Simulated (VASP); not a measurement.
# WSe2 in VASP: single point with PBEsol+D3(BJ)

Aim: the single point of WSe2 with PBEsol+D3(BJ).

Program: VASP 6.6.1. These are calculated values, not measurements. Logs are shortened: lines on timing, memory, paths and dates and some standing lists are left out, and cuts for length are marked.

## Step 1: The cell of the first run

The cell holds a sheet with vacuum, 3 atoms: a = 3.240 Å, b = 3.240 Å, c = 30.520 Å, α = 90.00°, β = 90.00°, γ = 120.00°.

## Step 2: Single point, PBEsol+D3(BJ)

Contents of INCAR:

```
ALGO = Normal ; DIPOL = 0.5 0.5 0.284
EDIFF = 1E-6 ; ENCUT = 400
GGA = PS ; GGA_COMPAT = False
IDIPOL = 3 ; ISIF = 2
ISMEAR = 0 ; IVDW = 12
LASPH = True ; LCHARG = True
LDIPOL = True ; LELF = True
LREAL = False ; LVACPOTAV = True
LVHAR = True ; LWAVE = False
NBANDS = 20 ; NELM = 120
NELMDL = -8 ; PREC = Accurate
SIGMA = 0.03
```

Contents of KPOINTS:

```
k-points
0
Gamma
  12 12 1
```

Contents of POSCAR:

```
WSe2
1.0
    3.2404418158      0.0000000000      0.0000000000
   -1.6202209079      2.8063049320      0.0000000000
    0.0000000000      0.0000000000     30.5199999966
Se W
2 1
Direct
    0.6666666667      0.3333333333      0.2293356847
    0.6666666667      0.3333333333      0.3394716548
    0.3333333333      0.6666666667      0.2844036698
```

Potentials or basis: VASP PAW PBE potentials, release 64 (Se, W_sv).

The run is started by

```
> cat potpaw_PBE.64/Se/POTCAR potpaw_PBE.64/W_sv/POTCAR > POTCAR
> mpirun -np 1 vasp_std > vasp.out
```

OUTCAR:

```text
EDIFF = 1E-6
   ENCUT = 400
   GGA = PS
   ISIF = 2
   ISMEAR = 0
   IVDW = 12
   LASPH = True
   LREAL = False
   NELM = 120
   NELMDL = -8
   PREC = Accurate
 IVDW          = 12

 ion  position               nearest neighbor table
   1  0.667  0.333  0.229-   3 2.51   3 2.51   3 2.51
   2  0.667  0.333  0.339-   3 2.51   3 2.51   3 2.51
   3  0.333  0.667  0.284-   2 2.51   2 2.51   2 2.51   1 2.51   1 2.51   1 2.51

  LATTYP: Found a hexagonal cell.
 ALAT       =     3.2404418158
 C/A-ratio  =     9.4184687556

  Lattice vectors:

 A1 = (   3.2404418158,   0.0000000000,   0.0000000000)
 A2 = (  -1.6202209079,   2.8063049320,   0.0000000000)
 A3 = (   0.0000000000,   0.0000000000,  30.5199999966)

Analysis of symmetry for initial positions (statically):
=====================================================================
 Subroutine PRICEL returns:
 Original cell was already a primitive cell.

 Routine SETGRP: Setting up the symmetry group for a
 hexagonal supercell.

 Subroutine GETGRP returns: Found 12 space group operations
 (whereof  6 operations were pure point group operations)
 out of a pool of 24 trial point group operations.

The static configuration has the point symmetry C_3v.
 The point group associated with its full space group is D_3h.

Analysis of symmetry for dynamics (positions and initial velocities):
=====================================================================
 Subroutine PRICEL returns:
 Original cell was already a primitive cell.

 Routine SETGRP: Setting up the symmetry group for a
 hexagonal supercell.

 Subroutine GETGRP returns: Found 12 space group operations
 (whereof  6 operations were pure point group operations)
 out of a pool of 24 trial point group operations.

The dynamic configuration has the point symmetry C_3v.
 The point group associated with its full space group is D_3h.

 Subroutine INISYM returns: Found 12 space group operations
 (whereof  6 operations are pure point group operations),
 and found     1 'primitive' translations

----------------------------------------------------------------------------------------

                                     Primitive cell

  volume of cell :     277.5387

  direct lattice vectors                    reciprocal lattice vectors
     3.240441816  0.000000000  0.000000000     0.308599894  0.178170232  0.000000000
    -1.620220908  2.806304932  0.000000000     0.000000000  0.356340463  0.000000000
     0.000000000  0.000000000 30.519999997     0.000000000  0.000000000  0.032765400

  length of vectors
     3.240441816  3.240441816 30.519999997     0.356340463  0.356340463  0.032765400

  position of ions in fractional coordinates (direct lattice)
     0.666666667  0.333333333  0.229335685
     0.666666667  0.333333333  0.339471655
     0.333333333  0.666666667  0.284403670

  ion indices of the primitive-cell ions
   primitive index   ion index
                 1           1
                 2           2
                 3           3

----------------------------------------------------------------------------------------

 KPOINTS: k-points

Automatic generation of k-mesh.
 Grid dimensions read from file:
 generate k-points for:   12   12    1

 Generating k-lattice:

  Cartesian coordinates                     Fractional coordinates (reciprocal lattice)
     0.025716658  0.014847519  0.000000000     0.083333333  0.000000000  0.000000000
     0.000000000  0.029695039  0.000000000     0.000000000  0.083333333  0.000000000
     0.000000000  0.000000000  0.032765400     0.000000000  0.000000000  1.000000000

  Length of vectors
     0.029695039  0.029695039  0.032765400

  Shift w.r.t. Gamma in fractional coordinates (k-lattice)
     0.000000000  0.000000000  0.000000000

 Subroutine IBZKPT returns following result:
 ===========================================

 Found     19 irreducible k-points:

 Following reciprocal coordinates:
            Coordinates               Weight
  0.000000  0.000000  0.000000      1.000000
  0.083333  0.000000  0.000000      6.000000
  0.166667  0.000000  0.000000      6.000000
  0.250000  0.000000  0.000000      6.000000
  0.333333  0.000000  0.000000      6.000000
  0.416667  0.000000  0.000000      6.000000
[... 11 lines left out ...]
  0.333333  0.250000  0.000000     12.000000
  0.333333  0.333333  0.000000      2.000000
   k-points           NKPTS =     19   k-points in BZ     NKDIM =     19   number of bands    NBANDS=     20
   number of dos      NEDOS =    301   number of ions     NIONS =      3
   total plane-waves  NPLWV = 115200
   dimension x,y,z NGX =    24 NGY =   24 NGZ =  200
   dimension x,y,z NGXF=    48 NGYF=   48 NGZF=  400
   ions per type =               2   1
   NGX,Y,Z   is equivalent  to a cutoff of  12.31, 12.31, 10.89 a.u.
   NGXF,Y,Z  is equivalent  to a cutoff of  24.63, 24.63, 21.79 a.u.
 SYSTEM =  unknown system
   PREC   = accura    normal or accurate (medium, high low for compatibility)
   ISTART =      0    job   : 0-new  1-cont  2-samecut
   ICHARG =      2    charge: 1-file 2-atom 10-const
   ISPIN  =      1    spin polarized calculation?
   LNONCOLLINEAR =      F non collinear calculations
   LSORBIT =      F    spin-orbit coupling
   LASPH  =      T    aspherical Exc in radial PAW
   ENCUT  =  400.0 eV  29.40 Ry    5.42 a.u.   5.28  5.28 49.77*2*pi/ulx,y,z
   NELM   =    120;   NELMIN=  2; NELMDL= -8     # of ELM steps
   EDIFF  = 0.1E-05   stopping-criterion for ELM
   LREAL  =      F    real-space projection
   EDIFFG = 0.1E-04   stopping-criterion for IOM
   NSW    =      0    number of steps for IOM
   IBRION =     -1    ionic relax: 0-MD 1-quasi-New 2-CG
   NFREE  =      0    steps in history (QN), initial steepest desc. (CG)
   ISIF   =      2    stress and relaxation
   ISYM   =      2    0-nonsym 1-usesym 2-fastsym
   POTIM  = 0.5000    time-step for ionic-motion
   TEBEG  =    0.0;   TEEND  =   0.0 temperature during run
   PSTRESS=    0.0 pullay stress
   NELECT =      26.0000    total number of electrons
   NUPDOWN=      -1.0000    fix difference up-down
   EMIN   =  10.00;   EMAX   =-10.00  energy-range for DOS
   EFERMI =   0.00;   METHOD = LEGACY
   ISMEAR =     0;   SIGMA  =   0.03  broadening in eV -4-tet -1-fermi 0-gaus
   EFERMI_NEDOS =   21; number of points for ismear=-14 and -15
   IALGO  =     38    algorithm
   IMIX   =      4    mixing-type and parameters
     AMIX     =   0.40;   BMIX     =  1.00
     AMIX_MAG =   1.60;   BMIX_MAG =  1.00
  volume/ion in A,a.u.               =      92.51       624.31
  Fermi-wavevector in a.u.,A,eV,Ry     =   0.743518  1.405045  7.521557  0.552819
  Thomas-Fermi vector in A             =   1.838652
   LORBIT       =      0    0 simple, 1 ext, 2 COOP (PROOUT), +10 PAW based schemes
   GGA     = PS    functional components
   LHFCALC =     F    Hartree Fock is set to
   AEXX    =    0.0000 exact exchange contribution
   IVDW    =    12    specifies the selected vdW correction
   LEPSILON=     F    determine dielectric tensor
   LRPA    =     F    only Hartree local field effects (RPA)
 non-spin polarized calculation
 Gauss-broadening in eV      SIGMA  =   0.03
  energy-cutoff  :      400.00
  volume of cell :      277.54
 maximum number of plane-waves:      5075
 NGX is ok and might be reduce to    24

 dipolmoment           0.000000      0.000000     -0.000017 electrons x Angstroem

 number of electron      26.0000003 magnetization

 dipolmoment           0.000000      0.000000      0.000003 electrons x Angstroem

 Free energy of the ion-electron system (eV)
  ---------------------------------------------------
  ext. energy  EPLUGINS =         0.00000000
  ---------------------------------------------------
  free energy    TOTEN  =       -23.22464864 eV

  energy without entropy =      -23.22464864  energy(sigma->0) =      -23.22464864

 E-fermi :  -2.5108     XC(G=0):  -2.6920

 val. band max:       -2.7152383429   @ k =   0.3333   0.3333   0.0000
 cond. band min:      -1.0655679962   @ k =   0.1667   0.1667   0.0000
 fundamental gap:      1.6496703468
 Fermi energy:        -2.5107837555

 k-point     1 :       0.0000    0.0000    0.0000
  band No.  band energies     occupation
      1     -76.6228      2.00000
      2     -40.9117      2.00000
      3     -40.7296      2.00000
      4     -40.7296      2.00000
      5     -17.7163      2.00000
      6     -16.4163      2.00000
[... 12 lines left out ...]
     19       2.0777      0.00000
     20       2.4224      0.00000

 k-point     2 :       0.0833    0.0000    0.0000
  band No.  band energies     occupation
      1     -76.6219      2.00000
      2     -40.9081      2.00000
      3     -40.7485      2.00000
      4     -40.7340      2.00000
      5     -17.6039      2.00000
      6     -16.3590      2.00000
[... 12 lines left out ...]
     19       2.2206      0.00000
     20       2.5812      0.00000

 k-point     3 :       0.1667    0.0000    0.0000
  band No.  band energies     occupation
      1     -76.6195      2.00000
      2     -40.8982      2.00000
      3     -40.7997      2.00000
      4     -40.7460      2.00000
      5     -17.2810      2.00000
      6     -16.1946      2.00000
[... 12 lines left out ...]
     19       2.6260      0.00000
     20       2.9893      0.00000

 k-point     4 :       0.2500    0.0000    0.0000
  band No.  band energies     occupation
      1     -76.6162      2.00000
      2     -40.8846      2.00000
      3     -40.8688      2.00000
      4     -40.7623      2.00000
      5     -16.7926      2.00000
      6     -15.9485      2.00000
[... 12 lines left out ...]
     19       3.2560      0.00000
     20       3.6347      0.00000

 k-point     5 :       0.3333    0.0000    0.0000
  band No.  band energies     occupation
      1     -76.6130      2.00000
      2     -40.9372      2.00000
      3     -40.8711      2.00000
      4     -40.7785      2.00000
      5     -16.2255      2.00000
      6     -15.6703      2.00000
[... 12 lines left out ...]
     19       3.9714      0.00000
     20       4.0210      0.00000

 k-point     6 :       0.4167    0.0000    0.0000
  band No.  band energies     occupation
      1     -76.6106      2.00000
      2     -40.9867      2.00000
      3     -40.8611      2.00000
      4     -40.7904      2.00000
      5     -15.7314      2.00000
      6     -15.4393      2.00000
[... 12 lines left out ...]
     19       4.2265      0.00000
     20       4.2794      0.00000

 k-point     7 :       0.5000    0.0000    0.0000
  band No.  band energies     occupation
      1     -76.6097      2.00000
      2     -41.0047      2.00000
      3     -40.8575      2.00000
      4     -40.7947      2.00000
      5     -15.5253      2.00000
      6     -15.3474      2.00000
[... 12 lines left out ...]
     19       4.3708      0.00000
     20       4.4648      0.00000
[... 162 lines left out ...]
 k-point    15 :       0.3333    0.1667    0.0000
  band No.  band energies     occupation
      1     -76.6097      2.00000
      2     -40.9703      2.00000
      3     -40.8575      2.00000
      4     -40.8302      2.00000
      5     -15.5610      2.00000
      6     -15.3417      2.00000
[... 12 lines left out ...]
     19       4.9272      0.00000
     20       5.1693      0.00000

 k-point    16 :       0.4167    0.1667    0.0000
  band No.  band energies     occupation
      1     -76.6090      2.00000
      2     -40.9822      2.00000
      3     -40.8543      2.00000
      4     -40.8377      2.00000
      5     -15.3795      2.00000
      6     -15.2569      2.00000
[... 12 lines left out ...]
     19       5.3742      0.00000
     20       5.6680      0.00000

 k-point    17 :       0.2500    0.2500    0.0000
  band No.  band energies     occupation
      1     -76.6097      2.00000
      2     -40.9540      2.00000
      3     -40.8575      2.00000
      4     -40.8468      2.00000
      5     -15.5726      2.00000
      6     -15.3398      2.00000
[... 12 lines left out ...]
     19       4.7934      0.00000
     20       5.1846      0.00000

 k-point    18 :       0.3333    0.2500    0.0000
  band No.  band energies     occupation
      1     -76.6085      2.00000
      2     -40.9573      2.00000
      3     -40.8745      2.00000
      4     -40.8525      2.00000
      5     -15.2949      2.00000
      6     -15.2023      2.00000
[... 12 lines left out ...]
     19       4.5143      0.00000
     20       5.7746      0.00000

 k-point    19 :       0.3333    0.3333    0.0000
  band No.  band energies     occupation
      1     -76.6081      2.00000
      2     -40.9355      2.00000
      3     -40.9078      2.00000
      4     -40.8507      2.00000
      5     -15.1946      2.00000
      6     -15.1480      2.00000
[... 12 lines left out ...]
     19       3.9111      0.00000
     20       6.0070      0.00000

------------------------ aborting loop because EDIFF is reached ----------------------------------------

 Edisp (eV)   -0.87573

 E8    (eV) :    -0.6110

  FORCE on cell =-STRESS in cart. coord.  units (eV):
  Direction    XX          YY          ZZ          XY          YZ          ZX
  --------------------------------------------------------------------------------------
  -------------------------------------------------------------------------------------
  Total       0.12930     0.12930     0.18897     0.00000    -0.00000     0.00000
  in kB       0.74642     0.74642     1.09091     0.00000    -0.00000     0.00000
  external pressure =        0.86 kB  Pullay stress =        0.00 kB

 VOLUME and BASIS-vectors are now :
 -----------------------------------------------------------------------------
  energy-cutoff  :      400.00
  volume of cell :      277.54
      direct lattice vectors                 reciprocal lattice vectors
     3.240441816  0.000000000  0.000000000     0.308599894  0.178170232  0.000000000
    -1.620220908  2.806304932  0.000000000     0.000000000  0.356340463  0.000000000
     0.000000000  0.000000000 30.519999997     0.000000000  0.000000000  0.032765400

 POSITION                                       TOTAL-FORCE (eV/Angst)
 -----------------------------------------------------------------------------------
      1.62022      0.93543      6.99933         0.000000      0.000000     -0.064882
      1.62022      0.93543     10.36067         0.000000     -0.000000      0.064882
     -0.00000      1.87087      8.68000        -0.000000      0.000000     -0.000000
 -----------------------------------------------------------------------------------
    total drift:                                0.000000     -0.000000      0.000180

  FREE ENERGIE OF THE ION-ELECTRON SYSTEM (eV)
  ---------------------------------------------------
  free  energy   TOTEN  =       -24.1003754718 eV

  energy  without entropy=      -24.1003754718  energy(sigma->0) =      -24.10037547

 vacuum level on the upper side and lower side of the slab         2.396         2.396
```

Run time: 3.4 min. Hardware: 1 thread of Intel Xeon 8481C, shared host; peak memory 0.37 GiB.

Results:

```
Free energy                : -24.1004 eV
Largest force              : 0.065 eV/Å
Band gap on the k mesh     : 1.65 eV (least direct gap 1.81 eV)
Dispersion energy per atom : -0.292 eV
```

Forces in eV/Å, atoms in the order of the input:
```
Se   0.000  0.000 -0.065
Se   0.000  0.000  0.065
W    0.000  0.000  0.000
```

Caveat: the PAW data sets were made with another functional, which shifts forces and pressure a little; spin-orbit coupling is left out, which moves the levels of the heavy elements.
